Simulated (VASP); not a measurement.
Here is a VASP 6.6.1 calculation.

File INCAR:

```
ALGO = Normal
EDIFF = 1E-6
ENCUT = 520
GGA = PE
ISIF = 2
ISMEAR = 0
LASPH = True
LCHARG = False
LREAL = False
LWAVE = False
NBANDS = 36
NELM = 100
PREC = Accurate
SIGMA = 0.1
```

KPOINTS

```
k-points
0
Gamma
  4 4 6
```

File POSCAR:

```
MoW3
1.0
    4.6254364800      0.0000000000      0.0000000000
    0.0000000000      4.6254364800      0.0000000000
    0.0000000000      0.0000000000      3.2706775000
Mo W
1 3
Direct
    0.5000000000      0.5000000000      0.0000000000
    0.0000000000      0.0000000000      0.0000000000
    0.5000000000      0.0000000000      0.5000000000
    0.0000000000      0.5000000000      0.5000000000
```

Potentials or basis: VASP PAW PBE potentials, release 64 (Mo_sv, W_sv).

The run is started by

```console
$ cat potpaw_PBE.64/Mo_sv/POTCAR potpaw_PBE.64/W_sv/POTCAR > POTCAR
$ mpirun -np 1 vasp_std > vasp.out
```

Q: What does it give for the band gap on the k mesh?

A: Zero (bands 28 and 29 overlap by 1.22 eV).

Q: What does it give for the pressure?

A: -20.8 GPa.

Stress tensor (GPa, compression positive):
```
-21.36   0.00   0.00
  0.00 -21.36   0.00
  0.00   0.00 -19.82
```

Caveat: the cell stands under tension; spin-orbit coupling is left out, which moves the levels of the heavy elements.

Cost: the PBE single point behind this (4 atoms in its input) took 29 s (wall time) on one MPI rank of Intel Xeon 6975P-C (Granite Rapids). The host was shared with other jobs.
